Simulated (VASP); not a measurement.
# Ag (Fm-3m) in VASP: notebook

Ag is run at these levels: PBEsol, PBE, LDA; tasks: single point, relaxation of cell and atoms.

Everything below comes from runs of VASP 6.6.1. Logs are shortened: lines on timing, memory, paths and dates and some standing lists are left out, and cuts for length are marked.

### 1 The cell of the first run

It takes space group Fm-3m (No. 225, cubic). Conventional cell: a = 4.054 Å, b = 4.054 Å, c = 4.054 Å, α = 90.00°, β = 90.00°, γ = 90.00°. Ag (site symmetry m-3m) has 12 Ag at 2.87 Å within 3.8 Å.

### 2 Single point, PBEsol

Contents of INCAR:

```
SYSTEM = Ag
ALGO = Normal ; EDIFF = 1E-6
ENCUT = 500 ; GGA = PS
GGA_COMPAT = .False. ; ISIF = 2
ISMEAR = -1 ; LASPH = .True.
LCHARG = .False. ; LREAL = .False.
LWAVE = .False. ; NBANDS = 12
NELM = 120 ; PREC = Accurate
SIGMA = 0.03
```

Contents of KPOINTS:

```
k-points
0
Gamma
  34 34 34
  0 0 0
```

Contents of POSCAR:

```
Ag
1.0
    0.0000000000      2.0267871610      2.0267871610
    2.0267871610      0.0000000000      2.0267871610
    2.0267871610      2.0267871610      0.0000000000
Ag
1
Direct
    0.0000000000      0.0000000000      0.0000000000
```

Potentials or basis: VASP PAW PBE potentials, release 64 (Ag).

Launch:

```sh
> cat potpaw_PBE.64/Ag/POTCAR > POTCAR
> mpirun -np 1 vasp_std > vasp.out
```

OUTCAR:

```text
SYSTEM = Ag
   EDIFF = 1E-6
   ENCUT = 500
   GGA = PS
   ISIF = 2
   ISMEAR = -1
   LASPH = .True.
   LREAL = .False.
   NELM = 120
   PREC = Accurate

 ion  position               nearest neighbor table
   1  0.000  0.000  0.000-

  LATTYP: Found a face centered cubic cell.
 ALAT       =     4.0535743220

  Lattice vectors:

 A1 = (   0.0000000000,   2.0267871610,   2.0267871610)
 A2 = (   2.0267871610,   0.0000000000,   2.0267871610)
 A3 = (   2.0267871610,   2.0267871610,   0.0000000000)

Analysis of symmetry for initial positions (statically):
=====================================================================
 Subroutine PRICEL returns:
 Original cell was already a primitive cell.

 Routine SETGRP: Setting up the symmetry group for a
 face centered cubic supercell.

 Subroutine GETGRP returns: Found 48 space group operations
 (whereof 48 operations were pure point group operations)
 out of a pool of 48 trial point group operations.

The static configuration has the point symmetry O_h .

Analysis of symmetry for dynamics (positions and initial velocities):
=====================================================================
 Subroutine PRICEL returns:
 Original cell was already a primitive cell.

 Routine SETGRP: Setting up the symmetry group for a
 face centered cubic supercell.

 Subroutine GETGRP returns: Found 48 space group operations
 (whereof 48 operations were pure point group operations)
 out of a pool of 48 trial point group operations.

The dynamic configuration has the point symmetry O_h .

 Subroutine INISYM returns: Found 48 space group operations
 (whereof 48 operations are pure point group operations),
 and found     1 'primitive' translations

----------------------------------------------------------------------------------------

                                     Primitive cell

  volume of cell :      16.6515

  direct lattice vectors                    reciprocal lattice vectors
     0.000000000  2.026787161  2.026787161    -0.246695859  0.246695859  0.246695859
     2.026787161  0.000000000  2.026787161     0.246695859 -0.246695859  0.246695859
     2.026787161  2.026787161  0.000000000     0.246695859  0.246695859 -0.246695859

  length of vectors
     2.866309891  2.866309891  2.866309891     0.427289762  0.427289762  0.427289762

  position of ions in fractional coordinates (direct lattice)
     0.000000000  0.000000000  0.000000000

  ion indices of the primitive-cell ions
   primitive index   ion index
                 1           1

----------------------------------------------------------------------------------------

 KPOINTS: k-points

Automatic generation of k-mesh.
 Grid dimensions read from file:
 generate k-points for:   34   34   34

 Generating k-lattice:

  Cartesian coordinates                     Fractional coordinates (reciprocal lattice)
    -0.007255761  0.007255761  0.007255761     0.029411765  0.000000000  0.000000000
     0.007255761 -0.007255761  0.007255761     0.000000000  0.029411765  0.000000000
     0.007255761  0.007255761 -0.007255761     0.000000000  0.000000000  0.029411765

  Length of vectors
     0.012567346  0.012567346  0.012567346

  Shift w.r.t. Gamma in fractional coordinates (k-lattice)
     0.000000000  0.000000000  0.000000000

 Subroutine IBZKPT returns following result:
 ===========================================

 Found   1059 irreducible k-points:

 Following reciprocal coordinates:
            Coordinates               Weight
  0.000000  0.000000  0.000000      1.000000
  0.029412  0.000000  0.000000      8.000000
  0.058824  0.000000  0.000000      8.000000
  0.088235  0.000000  0.000000      8.000000
  0.117647  0.000000  0.000000      8.000000
  0.147059  0.000000  0.000000      8.000000
[... 16 lines left out ...]
  0.147059  0.029412  0.000000     24.000000
  0.176471  0.029412  0.000000     24.000000
 [... further k-points ...]
   k-points           NKPTS =   1059   k-points in BZ     NKDIM =   1059   number of bands    NBANDS=     12
   number of dos      NEDOS =    301   number of ions     NIONS =      1
   total plane-waves  NPLWV =  13824
   dimension x,y,z NGX =    24 NGY =   24 NGZ =   24
   dimension x,y,z NGXF=    48 NGYF=   48 NGZF=   48
   ions per type =               1
   NGX,Y,Z   is equivalent  to a cutoff of  13.92, 13.92, 13.92 a.u.
   NGXF,Y,Z  is equivalent  to a cutoff of  27.84, 27.84, 27.84 a.u.
 SYSTEM =  Ag
   PREC   = accura    normal or accurate (medium, high low for compatibility)
   ISTART =      0    job   : 0-new  1-cont  2-samecut
   ICHARG =      2    charge: 1-file 2-atom 10-const
   ISPIN  =      1    spin polarized calculation?
   LNONCOLLINEAR =      F non collinear calculations
   LSORBIT =      F    spin-orbit coupling
   LASPH  =      T    aspherical Exc in radial PAW
   ENCUT  =  500.0 eV  36.75 Ry    6.06 a.u.   5.23  5.23  5.23*2*pi/ulx,y,z
   NELM   =    120;   NELMIN=  2; NELMDL= -5     # of ELM steps
   EDIFF  = 0.1E-05   stopping-criterion for ELM
   LREAL  =      F    real-space projection
   EDIFFG = 0.1E-04   stopping-criterion for IOM
   NSW    =      0    number of steps for IOM
   IBRION =     -1    ionic relax: 0-MD 1-quasi-New 2-CG
   NFREE  =      0    steps in history (QN), initial steepest desc. (CG)
   ISIF   =      2    stress and relaxation
   ISYM   =      2    0-nonsym 1-usesym 2-fastsym
   POTIM  = 0.5000    time-step for ionic-motion
   TEBEG  =    0.0;   TEEND  =   0.0 temperature during run
   PSTRESS=    0.0 pullay stress
   NELECT =      11.0000    total number of electrons
   NUPDOWN=      -1.0000    fix difference up-down
   EMIN   =  10.00;   EMAX   =-10.00  energy-range for DOS
   EFERMI =   0.00;   METHOD = LEGACY
   ISMEAR =    -1;   SIGMA  =   0.03  broadening in eV -4-tet -1-fermi 0-gaus
   EFERMI_NEDOS =   21; number of points for ismear=-14 and -15
   IALGO  =     38    algorithm
   IMIX   =      4    mixing-type and parameters
     AMIX     =   0.40;   BMIX     =  1.00
     AMIX_MAG =   1.60;   BMIX_MAG =  1.00
  volume/ion in A,a.u.               =      16.65       112.37
  Fermi-wavevector in a.u.,A,eV,Ry     =   1.425786  2.694344 27.658805  2.032865
  Thomas-Fermi vector in A             =   2.546133
   LORBIT       =      0    0 simple, 1 ext, 2 COOP (PROOUT), +10 PAW based schemes
   GGA     = PS    functional components
   LHFCALC =     F    Hartree Fock is set to
   AEXX    =    0.0000 exact exchange contribution
   IVDW    =     0    specifies the selected vdW correction
   LEPSILON=     F    determine dielectric tensor
   LRPA    =     F    only Hartree local field effects (RPA)
 non-spin polarized calculation
  energy-cutoff  :      500.00
  volume of cell :       16.65
 maximum number of plane-waves:       444
 NGX is ok and might be reduce to    24

 number of electron      11.0000001 magnetization

 Free energy of the ion-electron system (eV)
  ---------------------------------------------------
  ext. energy  EPLUGINS =         0.00000000
  ---------------------------------------------------
  free energy    TOTEN  =        -3.30926790 eV

  energy without entropy =       -3.30829985  energy(sigma->0) =       -3.30878387

 E-fermi :   8.6086     XC(G=0): -12.5544

 val. band max:        8.6078216584   @ k =  -0.2647   0.2647   0.0000
 cond. band min:       8.6129375356   @ k =  -0.2941   0.2353   0.0000
 fundamental gap:      0.0051158772
 Fermi energy:         8.6085754928

 k-point     1 :       0.0000    0.0000    0.0000
  band No.  band energies     occupation
      1       0.5571      2.00000
      2       3.7045      2.00000
      3       3.7045      2.00000
      4       3.7045      2.00000
      5       4.7958      2.00000
      6       4.7958      2.00000
      7      24.5995      0.00000
      8      28.3122      0.00000
      9      28.3122      0.00000
     10      28.3122      0.00000
     11      33.1925      0.00000
     12      34.4753      0.00000

 k-point     2 :       0.0294    0.0000    0.0000
  band No.  band energies     occupation
      1       0.5849      2.00000
      2       3.6975      2.00000
      3       3.7126      2.00000
      4       3.7126      2.00000
      5       4.7925      2.00000
      6       4.7925      2.00000
      7      24.6110      0.00000
      8      28.0458      0.00000
      9      28.3263      0.00000
     10      28.3263      0.00000
     11      33.3449      0.00000
     12      34.4413      0.00000

 k-point     3 :       0.0588    0.0000    0.0000
  band No.  band energies     occupation
      1       0.6677      2.00000
      2       3.6775      2.00000
      3       3.7360      2.00000
      4       3.7360      2.00000
      5       4.7833      2.00000
      6       4.7833      2.00000
      7      24.6324      0.00000
      8      27.3872      0.00000
      9      28.3667      0.00000
     10      28.3667      0.00000
     11      33.3307      0.00000
     12      34.3269      0.00000

 k-point     4 :       0.0882    0.0000    0.0000
  band No.  band energies     occupation
      1       0.8028      2.00000
      2       3.6482      2.00000
      3       3.7722      2.00000
      4       3.7722      2.00000
      5       4.7711      2.00000
      6       4.7711      2.00000
      7      24.6058      0.00000
      8      26.5822      0.00000
      9      28.4278      0.00000
     10      28.4278      0.00000
     11      32.9072      0.00000
     12      34.1244      0.00000

 k-point     5 :       0.1176    0.0000    0.0000
  band No.  band energies     occupation
      1       0.9857      2.00000
      2       3.6162      2.00000
      3       3.8164      2.00000
      4       3.8164      2.00000
      5       4.7604      2.00000
      6       4.7604      2.00000
      7      24.3521      0.00000
      8      25.9055      0.00000
      9      28.5000      0.00000
     10      28.5000      0.00000
     11      32.3974      0.00000
     12      33.8257      0.00000
[... 228 lines left out ...]
      1       0.7764      2.00000
      2       3.6418      2.00000
      3       3.7691      2.00000
      4       3.7741      2.00000
      5       4.7401      2.00000
      6       4.8050      2.00000
      7      24.6416      0.00000
      8      26.8332      0.00000
      9      28.1117      0.00000
     10      28.5030      0.00000
     11      33.1040      0.00000
     12      34.0693      0.00000

 k-point    22 :       0.1176    0.0294    0.0000
  band No.  band energies     occupation
      1       0.9438      2.00000
      2       3.6085      2.00000
      3       3.8112      2.00000
      4       3.8174      2.00000
      5       4.7183      2.00000
      6       4.8040      2.00000
      7      24.5008      0.00000
      8      26.0710      0.00000
      9      28.0752      0.00000
     10      28.6898      0.00000
     11      32.5301      0.00000
     12      33.8432      0.00000

 k-point    23 :       0.1471    0.0294    0.0000
  band No.  band energies     occupation
      1       1.1535      2.00000
      2       3.5784      2.00000
      3       3.8580      2.00000
      4       3.8633      2.00000
      5       4.7035      2.00000
      6       4.8088      2.00000
      7      23.9540      0.00000
      8      25.6352      0.00000
      9      28.0400      0.00000
     10      28.8938      0.00000
     11      31.9679      0.00000
     12      33.5696      0.00000

 k-point    24 :       0.1765    0.0294    0.0000
  band No.  band energies     occupation
      1       1.3933      2.00000
      2       3.5655      2.00000
      3       3.9007      2.00000
      4       3.9035      2.00000
      5       4.7054      2.00000
      6       4.8269      2.00000
      7      23.0263      0.00000
      8      25.5036      0.00000
      9      27.9924      0.00000
     10      29.1034      0.00000
     11      31.4809      0.00000
     12      33.2655      0.00000

 [... further k-points ...]

------------------------ aborting loop because EDIFF is reached ----------------------------------------

  FORCE on cell =-STRESS in cart. coord.  units (eV):
  Direction    XX          YY          ZZ          XY          YZ          ZX
  --------------------------------------------------------------------------------------
  -------------------------------------------------------------------------------------
  Total       -0.0220657     -0.0220657     -0.0220657      0.0000000      0.0000000      0.0000000
  in kB       -2.1231193     -2.1231193     -2.1231193      0.0000000      0.0000000      0.0000000
  external PRESSURE =      -2.1231193 kB  Pullay stress =       0.0000000 kB

 VOLUME and BASIS-vectors are now :
 -----------------------------------------------------------------------------
  energy-cutoff  :      500.00
  volume of cell :       16.65
      direct lattice vectors                 reciprocal lattice vectors
     0.000000000  2.026787161  2.026787161    -0.246695859  0.246695859  0.246695859
     2.026787161  0.000000000  2.026787161     0.246695859 -0.246695859  0.246695859
     2.026787161  2.026787161  0.000000000     0.246695859  0.246695859 -0.246695859

 POSITION                                       TOTAL-FORCE (eV/Angst)
 -----------------------------------------------------------------------------------
      0.00000      0.00000      0.00000         0.000000      0.000000      0.000000
 -----------------------------------------------------------------------------------
    total drift:                               -0.000000      0.000000     -0.000000

  FREE ENERGIE OF THE ION-ELECTRON SYSTEM (eV)
  ---------------------------------------------------
  free  energy   TOTEN  =        -3.3092678988 eV

  energy  without entropy=       -3.3082998511  energy(sigma->0) =       -3.30878387
```

Wall time 79 s (1 thread of Intel Xeon 8259CL, shared host); peak memory 0.31 GiB.

What came out:

```yaml
Free_energy: -3.3093 eV
Pressure: -0.2 GPa
Band_gap_on_the_k_mesh: zero (an odd number of electrons rules out a gap without spin polarisation)
```

Caveat: the PAW data sets were made with another functional, which shifts forces and pressure a little.

### 3 Relaxation of cell and atoms, PBE

This run uses another cell than the first one, of 17.10 Å³/atom.

Contents of INCAR:

```
SYSTEM = Ag
PREC = Accurate ; ENCUT = 500
EDIFF = 1E-7 ; ISMEAR = 1
SIGMA = 0.1 ; LREAL = .False.
LASPH = .True. ; NELM = 120
ALGO = Normal ; ISIF = 3
LWAVE = .False. ; LCHARG = .False.
GGA = PE ; IBRION = 2
NSW = 60 ; EDIFFG = -0.005
GGA_COMPAT = .False. ; NELMIN = 4
```

Contents of KPOINTS:

```
Automatic mesh
0
Gamma
  23 23 23
  0 0 0
```

Contents of POSCAR:

```
Ag
1.0
    0.0000000000      2.0450000000      2.0450000000
    2.0450000000      0.0000000000      2.0450000000
    2.0450000000      2.0450000000      0.0000000000
Ag
1
Direct
    0.0000000000      0.0000000000      0.0000000000
```

Potentials or basis: VASP PAW PBE potentials, release 64 (Ag).

Launch:

```sh
> cat potpaw_PBE.64/Ag/POTCAR > POTCAR
> mpirun -np 1 vasp_std > vasp.out
```

Run time: 71 s. Hardware: 1 thread of Intel Xeon 8259CL, shared host; peak memory 0.2 GiB.

It converged, with:

```
Free energy                           : -2.7155 eV
Relaxed volume                        : 17.84 Å³/atom
Relaxed cell                          : a = 2.933 Å, b = 2.933 Å, c = 2.933 Å, α = 60.00°, β = 60.00°, γ = 60.00°
Space group after relaxing (to 0.1 Å) : Fm-3m (No. 225)
Energy gained by relaxing             : 9.3 meV/atom
Ionic steps                           : 3
Pressure after relaxing               : 0.0 GPa
Band gap on the k mesh                : zero (an odd number of electrons rules out a gap without spin polarisation)
```

Step by step:
```
step  energy change (eV)  largest force (eV/Å)  pressure (GPa)  volume (Å³)
   1              0.0000                0.0000            4.23        17.10
   2             -0.0069                0.0000           -1.86        18.25
   3             -0.0093                0.0000            0.02        17.84
```

Final structure:
```
CELL_PARAMETERS angstrom
0.00000 2.07395 2.07395
2.07395 0.00000 2.07395
2.07395 2.07395 0.00000
ATOMIC_POSITIONS crystal
Ag 0.00000 0.00000 0.00000
```

Levels at points of the mesh, in eV from the Fermi level:
```
           k point  band 2  band 3  band 4  band 5  band 6  band 7  band 8  band 9
(0.00, 0.00, 0.00)   -4.67   -4.67   -4.67   -3.72   -3.72   15.90   19.21   19.21
```

### 4 Single point, LDA

This run uses another cell than the first one, of 16.00 Å³/atom.

Contents of INCAR:

```
SYSTEM = Ag
PREC = Accurate
ENCUT = 500
EDIFF = 1E-6
ISMEAR = 1
SIGMA = 0.1
LREAL = .FALSE.
LASPH = .TRUE.
NELM = 120
ALGO = Normal
ISIF = 2
LWAVE = .FALSE.
LCHARG = .FALSE.
NBANDS = 12
GGA_COMPAT = .FALSE.
```

Contents of KPOINTS:

```
Automatic mesh
0
G
  35 35 35
  0 0 0
```

Contents of POSCAR:

```
Ag
1.0
    0.0000000000      2.0001977290      2.0001977290
    2.0001977290      0.0000000000      2.0001977290
    2.0001977290      2.0001977290      0.0000000000
Ag
1
Direct
    0.0000000000      0.0000000000      0.0000000000
```

Potentials or basis: VASP PAW LDA potentials, release 64 (Ag).

Launch:

```sh
> cat potpaw_LDA.64/Ag/POTCAR > POTCAR
> mpirun -np 1 vasp_std > vasp.out
```

Wall time 88 s (1 thread of Intel Xeon 8259CL, shared host); peak memory 0.3 GiB.

The run converged. Its results:

```
Free energy            : -3.7824 eV
Pressure               : 0.3 GPa
Band gap on the k mesh : zero (an odd number of electrons rules out a gap without spin polarisation)
```

Levels at points of the mesh, in eV from the Fermi level:
| k point | band 2 | band 3 | band 4 | band 5 | band 6 | band 7 | band 8 | band 9 | band 10 | band 11 |
| --- | --- | --- | --- | --- | --- | --- | --- | --- | --- | --- |
| (0.00, 0.00, 0.00) | -5.03 | -5.03 | -5.03 | -3.85 | -3.85 | 16.12 | 20.01 | 20.01 | 20.01 | 25.19 |

### 5 The runs side by side

```tsv
task	level	potentials or basis	cell	k mesh	smearing	gap on the mesh (eV)	pressure (GPa)
single point	PBEsol	VASP PAW PBE potentials, release 64 (Ag)	a = 2.866 Å, angles 60.0°, 1 atom	34 × 34 × 34	fermi-dirac 0.03 eV	none	-0.2
relaxation of cell and atoms	PBE	VASP PAW PBE potentials, release 64 (Ag)	relaxed from a = 2.892 Å, angles 60.0°, 1 atom	23 × 23 × 23	methfessel-paxton 0.1 eV	none	0.0
single point	LDA	VASP PAW LDA potentials, release 64 (Ag)	a = 2.829 Å, angles 60.0°, 1 atom	35 × 35 × 35	methfessel-paxton 0.1 eV	none	0.3
```

Alike in all rows: no spin polarisation; cutoff (eV) 500.

Caveats: the PAW data sets were made with another functional, which shifts forces and pressure a little (at least some runs).

Total energies depend on the potentials used, so only differences within one code and one set of settings carry meaning.

The gap in the log of VASP goes by the Fermi energy; the results here count the filled bands.